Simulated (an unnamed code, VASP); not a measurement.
## Ca in VASP and in the unnamed code

```
Ca
1.0
     3.90662    0.00000    0.00000
     0.00000    5.52479    0.00000
     0.00000    0.00000   26.71985
Ca
7
Direct
  0.50000 0.50000 0.28069
  0.00000 0.00000 0.35379
  0.50000 0.50000 0.42690
  0.00000 0.00000 0.50000
  0.50000 0.50000 0.57310
  0.00000 0.00000 0.64621
  0.50000 0.50000 0.71931
```

Alike in both runs: task single point; functional PBE; k mesh 9 × 6 × 1; occupations gaussian, width 0.1 eV; no spin polarisation.

|  | VASP | unnamed code |
| --- | --- | --- |
| version | VASP 6.6.1 | unnamed code |
| potentials or method | VASP PAW PBE potentials, release 64 (Ca_sv) | scalar-relativistic, plane waves, PAW |
| plane-wave cutoff (eV) | 520 | 420 |
| valence electrons in the cell | 70 | 70 |

The unnamed code gave:

```
gap on the k mesh at the Fermi level (eV) : none
rms of the force components (eV/Å)        : 0.030
```

Q: Which values does VASP return?

A: gap on the k mesh at the Fermi level (eV): none; rms of the force components (eV/Å): 0.029.

Atom by atom the forces differ by 0.001 eV/Å (rms over components). A gap of «none» marks a metal or a gap that the smearing closes. The unnamed code's warnings: vacuum density over bound.

How long it took:

- unnamed code: 57 s of wall time on 1 thread of an Arm Neoverse V1, started by `dft run input.yaml --threads 1 --pin off --max-ram 2560MiB --backend cpu --events-out ev --progress --plain --runs-dir out`.

Each run was timed once on a shared host, so it is rough. A time includes anything else that the run computed. The unnamed code was a development build. These times show the scale of the cost.
